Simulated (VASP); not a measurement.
# CrSeS in VASP: notebook

Aim: see how the results for CrSeS move with the level of theory and the settings. Levels: LDA, r2SCAN. Tasks: single point.

All numbers are computed with VASP 6.6.1; they aren't measurements. Logs are shortened: lines on timing, memory, paths and dates and some standing lists are left out, and cuts for length are marked.

### 1 The cell of the first run

The cell holds a slab with vacuum, 3 atoms: a = 3.155 Å, b = 3.155 Å, c = 29.810 Å, α = 90.00°, β = 90.00°, γ = 120.00°.

### 2 Single point, LDA

The input, INCAR:

```
PREC     = Accurate       # precision mode
ENCUT    = 520            # plane-wave cutoff, eV
EDIFF    = 1E-6           # SCF threshold, eV
ISMEAR   = -1             # smearing method
SIGMA    = 0.02           # smearing width, eV
LREAL    = F              # projectors in reciprocal space
LASPH    = T              # aspherical terms in the spheres
NELM     = 80             # most SCF steps
ALGO     = Normal         # electronic algorithm
ISIF     = 2              # what is computed and relaxed
LWAVE    = F              # write WAVECAR
LCHARG   = T              # write CHGCAR
LDIPOL   = T            
IDIPOL   = 3            
DIPOL    = 0.5 0.5 0.302
GGA      = CA             # functional
LELF     = T              # ELF
LVHAR    = T            
LVACPOTAV= T            
NBANDS   = 19             # bands
```

The input, KPOINTS:

```
regular mesh
0
Gamma
  12 12 1
```

The input, POSCAR:

```
CrSeS
1.0
    3.1546734031      0.0000000000      0.0000000000
   -1.5773367015      2.7320273078      0.0000000000
    0.0000000000      0.0000000000     29.8097977360
Cr S Se
1 1 1
Direct
    0.0000000000      0.0000000000      0.3046117854
    0.3333333333      0.6666666667      0.3508380455
    0.6666666667      0.3333333333      0.2502926447
```

Potentials or basis: VASP PAW LDA potentials, release 64 (Cr_pv, S, Se).

Launch:

```console
$ cat potpaw_LDA.64/Cr_pv/POTCAR potpaw_LDA.64/S/POTCAR potpaw_LDA.64/Se/POTCAR > POTCAR
$ mpirun -np 1 vasp_std > vasp.out
```

OUTCAR:

```text
PREC = Accurate
   ENCUT = 520
   EDIFF = 1E-6
   ISMEAR = -1
   LREAL = F
   LASPH = T
   NELM = 80
   ISIF = 2
   GGA = CA

 ion  position               nearest neighbor table
   1  0.000  0.000  0.305-   2 2.28   2 2.28   2 2.28   3 2.44   3 2.44   3 2.44
   2  0.333  0.667  0.351-   1 2.28   1 2.28   1 2.28
   3  0.667  0.333  0.250-   1 2.44   1 2.44   1 2.44

  LATTYP: Found a hexagonal cell.
 ALAT       =     3.1546734031
 C/A-ratio  =     9.4494085209

  Lattice vectors:

 A1 = (   3.1546734031,   0.0000000000,   0.0000000000)
 A2 = (  -1.5773367015,   2.7320273078,   0.0000000000)
 A3 = (   0.0000000000,   0.0000000000,  29.8097977360)

Analysis of symmetry for initial positions (statically):
=====================================================================
 Subroutine PRICEL returns:
 Original cell was already a primitive cell.

 Routine SETGRP: Setting up the symmetry group for a
 hexagonal supercell.

 Subroutine GETGRP returns: Found  6 space group operations
 (whereof  6 operations were pure point group operations)
 out of a pool of 24 trial point group operations.

The static configuration has the point symmetry C_3v.

Analysis of symmetry for dynamics (positions and initial velocities):
=====================================================================
 Subroutine PRICEL returns:
 Original cell was already a primitive cell.

 Routine SETGRP: Setting up the symmetry group for a
 hexagonal supercell.

 Subroutine GETGRP returns: Found  6 space group operations
 (whereof  6 operations were pure point group operations)
 out of a pool of 24 trial point group operations.

The dynamic configuration has the point symmetry C_3v.

 Subroutine INISYM returns: Found  6 space group operations
 (whereof  6 operations are pure point group operations),
 and found     1 'primitive' translations

----------------------------------------------------------------------------------------

                                     Primitive cell

  volume of cell :     256.9203

  direct lattice vectors                    reciprocal lattice vectors
     3.154673403  0.000000000  0.000000000     0.316990025  0.183014276  0.000000000
    -1.577336701  2.732027308  0.000000000     0.000000000  0.366028552  0.000000000
     0.000000000  0.000000000 29.809797736     0.000000000  0.000000000  0.033546018

  length of vectors
     3.154673403  3.154673403 29.809797736     0.366028552  0.366028552  0.033546018

  position of ions in fractional coordinates (direct lattice)
     0.000000000  0.000000000  0.304611785
     0.333333333  0.666666667  0.350838045
     0.666666667  0.333333333  0.250292645

  ion indices of the primitive-cell ions
   primitive index   ion index
                 1           1
                 2           2
                 3           3

----------------------------------------------------------------------------------------

 KPOINTS: regular mesh

Automatic generation of k-mesh.
 Grid dimensions read from file:
 generate k-points for:   12   12    1

 Generating k-lattice:

  Cartesian coordinates                     Fractional coordinates (reciprocal lattice)
     0.026415835  0.015251190  0.000000000     0.083333333 -0.000000000  0.000000000
     0.000000000  0.030502379  0.000000000     0.000000000  0.083333333  0.000000000
     0.000000000  0.000000000  0.033546018     0.000000000  0.000000000  1.000000000

  Length of vectors
     0.030502379  0.030502379  0.033546018

  Shift w.r.t. Gamma in fractional coordinates (k-lattice)
     0.000000000  0.000000000  0.000000000

 Subroutine IBZKPT returns following result:
 ===========================================

 Found     19 irreducible k-points:

 Following reciprocal coordinates:
            Coordinates               Weight
  0.000000  0.000000  0.000000      1.000000
  0.083333  0.000000  0.000000      6.000000
  0.166667 -0.000000  0.000000      6.000000
  0.250000 -0.000000  0.000000      6.000000
  0.333333 -0.000000  0.000000      6.000000
  0.416667  0.000000  0.000000      6.000000
[... 11 lines left out ...]
  0.333333  0.250000  0.000000     12.000000
  0.333333  0.333333  0.000000      2.000000
   k-points           NKPTS =     19   k-points in BZ     NKDIM =     19   number of bands    NBANDS=     19
   number of dos      NEDOS =    301   number of ions     NIONS =      3
   total plane-waves  NPLWV = 129024
   dimension x,y,z NGX =    24 NGY =   24 NGZ =  224
   dimension x,y,z NGXF=    48 NGYF=   48 NGZF=  448
   ions per type =               1   1   1
   NGX,Y,Z   is equivalent  to a cutoff of  12.65, 12.65, 12.49 a.u.
   NGXF,Y,Z  is equivalent  to a cutoff of  25.30, 25.30, 24.98 a.u.
 SYSTEM =  unknown system
   PREC   = accura    normal or accurate (medium, high low for compatibility)
   ISTART =      0    job   : 0-new  1-cont  2-samecut
   ICHARG =      2    charge: 1-file 2-atom 10-const
   ISPIN  =      1    spin polarized calculation?
   LNONCOLLINEAR =      F non collinear calculations
   LSORBIT =      F    spin-orbit coupling
   LASPH  =      T    aspherical Exc in radial PAW
   ENCUT  =  520.0 eV  38.22 Ry    6.18 a.u.   5.87  5.87 55.43*2*pi/ulx,y,z
   NELM   =     80;   NELMIN=  2; NELMDL= -5     # of ELM steps
   EDIFF  = 0.1E-05   stopping-criterion for ELM
   LREAL  =      F    real-space projection
   EDIFFG = 0.1E-04   stopping-criterion for IOM
   NSW    =      0    number of steps for IOM
   IBRION =     -1    ionic relax: 0-MD 1-quasi-New 2-CG
   NFREE  =      0    steps in history (QN), initial steepest desc. (CG)
   ISIF   =      2    stress and relaxation
   ISYM   =      2    0-nonsym 1-usesym 2-fastsym
   POTIM  = 0.5000    time-step for ionic-motion
   TEBEG  =    0.0;   TEEND  =   0.0 temperature during run
   PSTRESS=    0.0 pullay stress
   NELECT =      24.0000    total number of electrons
   NUPDOWN=      -1.0000    fix difference up-down
   EMIN   =  10.00;   EMAX   =-10.00  energy-range for DOS
   EFERMI =   0.00;   METHOD = LEGACY
   ISMEAR =    -1;   SIGMA  =   0.02  broadening in eV -4-tet -1-fermi 0-gaus
   EFERMI_NEDOS =   21; number of points for ismear=-14 and -15
   IALGO  =     38    algorithm
   IMIX   =      4    mixing-type and parameters
     AMIX     =   0.40;   BMIX     =  1.00
     AMIX_MAG =   1.60;   BMIX_MAG =  1.00
  volume/ion in A,a.u.               =      85.64       577.93
  Fermi-wavevector in a.u.,A,eV,Ry     =   0.742812  1.403712  7.507288  0.551770
  Thomas-Fermi vector in A             =   1.837780
   LORBIT       =      0    0 simple, 1 ext, 2 COOP (PROOUT), +10 PAW based schemes
   GGA     = CA    functional components
   LHFCALC =     F    Hartree Fock is set to
   AEXX    =    0.0000 exact exchange contribution
   IVDW    =     0    specifies the selected vdW correction
   LEPSILON=     F    determine dielectric tensor
   LRPA    =     F    only Hartree local field effects (RPA)
 non-spin polarized calculation
  energy-cutoff  :      520.00
  volume of cell :      256.92
 maximum number of plane-waves:      6960
 NGX is ok and might be reduce to    24
   NGX = 11   NGY = 11   NGZ =111

 number of electron      23.9999988 magnetization

 dipolmoment           0.000000      0.000000      0.030163 electrons x Angstroem

 Free energy of the ion-electron system (eV)
  ---------------------------------------------------
  ext. energy  EPLUGINS =         0.00000000
  ---------------------------------------------------
  free energy    TOTEN  =       -20.78088020 eV

  energy without entropy =      -20.77882103  energy(sigma->0) =      -20.77985062

 E-fermi :  -2.7370     XC(G=0):  -2.6225

 val. band max:       -2.9306049246   @ k =   0.3333   0.2500   0.0000
 cond. band min:      -2.7107017893   @ k =   0.5000  -0.0000   0.0000
 fundamental gap:      0.2199031353
 Fermi energy:        -2.7369941540

 k-point     1 :       0.0000    0.0000    0.0000
  band No.  band energies     occupation
      1     -46.0336      2.00000
      2     -46.0336      2.00000
      3     -45.9441      2.00000
      4     -18.0998      2.00000
      5     -16.7149      2.00000
      6      -8.8044      2.00000
[... 11 lines left out ...]
     18       2.1913      0.00000
     19       2.2731      0.00000

 k-point     2 :       0.0833    0.0000    0.0000
  band No.  band energies     occupation
      1     -46.0400      2.00000
      2     -46.0351      2.00000
      3     -45.9429      2.00000
      4     -17.9912      2.00000
      5     -16.6444      2.00000
      6      -8.6861      2.00000
[... 11 lines left out ...]
     18       2.2125      0.00000
     19       2.3548      0.00000

 k-point     3 :       0.1667   -0.0000    0.0000
  band No.  band energies     occupation
      1     -46.0576      2.00000
      2     -46.0393      2.00000
      3     -45.9397      2.00000
      4     -17.6752      2.00000
      5     -16.4425      2.00000
      6      -8.3454      2.00000
[... 11 lines left out ...]
     18       2.2144      0.00000
     19       2.7437      0.00000

 k-point     4 :       0.2500   -0.0000    0.0000
  band No.  band energies     occupation
      1     -46.0815      2.00000
      2     -46.0450      2.00000
      3     -45.9353      2.00000
      4     -17.1858      2.00000
      5     -16.1410      2.00000
      6      -7.8600      2.00000
[... 297 lines left out ...]
     18       3.5538      0.00000
     19       4.0800      0.00000

 k-point    18 :       0.3333    0.2500    0.0000
  band No.  band energies     occupation
      1     -46.1118      2.00000
      2     -46.0844      2.00000
      3     -45.9248      2.00000
      4     -15.6090      2.00000
      5     -15.2387      2.00000
      6      -8.7148      2.00000
[... 11 lines left out ...]
     18       3.3973      0.00000
     19       4.1753      0.00000

 k-point    19 :       0.3333    0.3333    0.0000
  band No.  band energies     occupation
      1     -46.1011      2.00000
      2     -46.0991      2.00000
      3     -45.9242      2.00000
      4     -15.5076      2.00000
      5     -15.1683      2.00000
      6      -8.2017      2.00000
[... 11 lines left out ...]
     18       3.4058      0.00000
     19       4.5614      0.00000

------------------------ aborting loop because EDIFF is reached ----------------------------------------

  FORCE on cell =-STRESS in cart. coord.  units (eV):
  Direction    XX          YY          ZZ          XY          YZ          ZX
  --------------------------------------------------------------------------------------
  -------------------------------------------------------------------------------------
  Total       -2.3695961     -2.3695961     -1.1427624     -0.0000000      0.0000000     -0.0000000
  in kB      -14.7770054    -14.7770054     -7.1263651     -0.0000000      0.0000000     -0.0000000
  external PRESSURE =     -12.2267920 kB  Pullay stress =       0.0000000 kB

 VOLUME and BASIS-vectors are now :
 -----------------------------------------------------------------------------
  energy-cutoff  :      520.00
  volume of cell :      256.92
      direct lattice vectors                 reciprocal lattice vectors
     3.154673403  0.000000000  0.000000000     0.316990025  0.183014276  0.000000000
    -1.577336701  2.732027308  0.000000000     0.000000000  0.366028552  0.000000000
     0.000000000  0.000000000 29.809797736     0.000000000  0.000000000  0.033546018

 POSITION                                       TOTAL-FORCE (eV/Angst)
 -----------------------------------------------------------------------------------
      0.00000      0.00000      9.08042        -0.000000      0.000000      0.087609
     -0.00000      1.82135     10.45841         0.000000      0.000000     -0.424263
      1.57734      0.91068      7.46117         0.000000     -0.000000      0.336654
 -----------------------------------------------------------------------------------
    total drift:                                0.000000     -0.000000     -0.000146

  FREE ENERGIE OF THE ION-ELECTRON SYSTEM (eV)
  ---------------------------------------------------
  free  energy   TOTEN  =       -20.7808802006 eV

  energy  without entropy=      -20.7788210296  energy(sigma->0) =      -20.77985062

 vacuum level on the upper side and lower side of the slab         2.694         2.061
```

Wall time 3 min (1 thread of Intel Xeon Platinum 8488C (Sapphire Rapids), shared host); peak memory 0.33 GiB.

Results:

- Free energy: -20.7809 eV
- Largest force: 0.424 eV/Å
- Band gap on the k mesh: zero (band 12 reaches -2.70 eV, above the bottom of band 13 at -2.71 eV)

Forces on the atoms (eV/Å):
```
Cr   0.000  0.000  0.088
S    0.000  0.000 -0.424
Se   0.000  0.000  0.337
```

Caveat: the run has no spin polarisation.

### 3 Single point, r2SCAN

POSCAR is that of step 2.

The input, INCAR.step1:

```
SYSTEM = CrSeS
ALGO = Normal
DIPOL = 0.5 0.5 0.302
EDIFF = 1E-4
ENCUT = 520
GGA = PE
IDIPOL = 3
ISMEAR = -1
LASPH = .TRUE.
LCHARG = .FALSE.
LDIPOL = .TRUE.
LREAL = .FALSE.
LWAVE = .TRUE.
NBANDS = 19
NELM = 60
PREC = Accurate
SIGMA = 0.02
```

The input, INCAR.step2:

```
SYSTEM = CrSeS
ALGO = Normal
DIPOL = 0.5 0.5 0.302
EDIFF = 1E-7
ENCUT = 520
IDIPOL = 3
ISIF = 2
ISMEAR = -1
ISTART = 1
LASPH = .TRUE.
LCHARG = .FALSE.
LDIPOL = .TRUE.
LMIXTAU = .TRUE.
LREAL = .FALSE.
LWAVE = .FALSE.
METAGGA = R2SCAN
NBANDS = 19
NELM = 60
PREC = Accurate
SIGMA = 0.02
```

The input, KPOINTS:

```
k-points
0
G
  12 12 1
  0 0 0
```

Potentials or basis: VASP PAW PBE potentials, release 64 (Cr_pv, S, Se).

Launch:

```console
$ cat potpaw_PBE.64/Cr_pv/POTCAR potpaw_PBE.64/S/POTCAR potpaw_PBE.64/Se/POTCAR > POTCAR
$ cp INCAR.step1 INCAR
$ mpirun -np 1 vasp_std > vasp.out
$ cp INCAR.step2 INCAR
$ mpirun -np 1 vasp_std > vasp.out
```

OUTCAR:

```text
SYSTEM = CrSeS
   EDIFF = 1E-7
   ENCUT = 520
   ISIF = 2
   ISMEAR = -1
   ISTART = 1
   LASPH = .TRUE.
   LREAL = .FALSE.
   METAGGA = R2SCAN
   NELM = 60
   PREC = Accurate

 ion  position               nearest neighbor table
   1  0.000  0.000  0.305-   2 2.28   2 2.28   2 2.28   3 2.44   3 2.44   3 2.44
   2  0.333  0.667  0.351-   1 2.28   1 2.28   1 2.28
   3  0.667  0.333  0.250-   1 2.44   1 2.44   1 2.44

  LATTYP: Found a hexagonal cell.
 ALAT       =     3.1546734031
 C/A-ratio  =     9.4494085209

  Lattice vectors:

 A1 = (   3.1546734031,   0.0000000000,   0.0000000000)
 A2 = (  -1.5773367015,   2.7320273078,   0.0000000000)
 A3 = (   0.0000000000,   0.0000000000,  29.8097977360)

Analysis of symmetry for initial positions (statically):
=====================================================================
 Subroutine PRICEL returns:
 Original cell was already a primitive cell.

 Routine SETGRP: Setting up the symmetry group for a
 hexagonal supercell.
[... 164 lines left out ...]

 E-fermi :  -2.6304     XC(G=0):  -2.5569

 val. band max:       -2.8372272806   @ k =   0.3333   0.2500   0.0000
 cond. band min:      -2.5957101680   @ k =   0.2500   0.2500   0.0000
 fundamental gap:      0.2415171127
 Fermi energy:        -2.6304419767

 k-point     1 :       0.0000    0.0000    0.0000
  band No.  band energies     occupation
      1     -48.0426      2.00000
      2     -48.0425      2.00000
      3     -47.9907      2.00000
      4     -18.7630      2.00000
      5     -17.3977      2.00000
      6      -9.0088      2.00000
[... 395 lines left out ...]
      6      -8.4053      2.00000
[... 11 lines left out ...]
     18       4.0456      0.00000
     19       5.1581      0.00000

------------------------ aborting loop because EDIFF is reached ----------------------------------------

 vacuum level on the upper side and lower side of the slab       (xc-potential included)         0.330        -0.340

  FORCE on cell =-STRESS in cart. coord.  units (eV):
  Direction    XX          YY          ZZ          XY          YZ          ZX
  --------------------------------------------------------------------------------------
  -------------------------------------------------------------------------------------
  Total        0.0156922      0.0156922     -0.0547646      0.0000000      0.0000000      0.0000000
  in kB        0.0978580      0.0978580     -0.3415169      0.0000000      0.0000000      0.0000000
  external PRESSURE =      -0.0486003 kB  Pullay stress =       0.0000000 kB

 VOLUME and BASIS-vectors are now :
 -----------------------------------------------------------------------------
  energy-cutoff  :      520.00
  volume of cell :      256.92
      direct lattice vectors                 reciprocal lattice vectors
     3.154673403  0.000000000  0.000000000     0.316990025  0.183014276  0.000000000
    -1.577336701  2.732027308  0.000000000     0.000000000  0.366028552  0.000000000
     0.000000000  0.000000000 29.809797736     0.000000000  0.000000000  0.033546018

 POSITION                                       TOTAL-FORCE (eV/Angst)
 -----------------------------------------------------------------------------------
      0.00000      0.00000      9.08042        -0.000000      0.000000      0.020356
     -0.00000      1.82135     10.45841        -0.000000     -0.000000     -0.026939
      1.57734      0.91068      7.46117         0.000000     -0.000000      0.006583
 -----------------------------------------------------------------------------------
    total drift:                               -0.000002      0.000001     -0.000028

  FREE ENERGIE OF THE ION-ELECTRON SYSTEM (eV)
  ---------------------------------------------------
  free  energy   TOTEN  =       -38.4684860266 eV

  energy  without entropy=      -38.4663915700  energy(sigma->0) =      -38.46743880

 vacuum level on the upper side and lower side of the slab         2.684         2.001
```

It took 11 min on 1 thread of Intel Xeon Platinum 8488C (Sapphire Rapids), shared host; peak memory 0.45 GiB.

What came out:

```
Free energy            : -38.4685 eV
Largest force          : 0.027 eV/Å
Band gap on the k mesh : zero (band 12 reaches -2.57 eV, above the bottom of band 13 at -2.60 eV)
```

Forces in eV/Å, atoms in the order of the input:
```
Cr   0.000  0.000  0.020
S    0.000  0.000 -0.027
Se   0.000  0.000  0.007
```

Caveat: the PAW data sets were made with another functional, which shifts forces and pressure a little; the run has no spin polarisation.
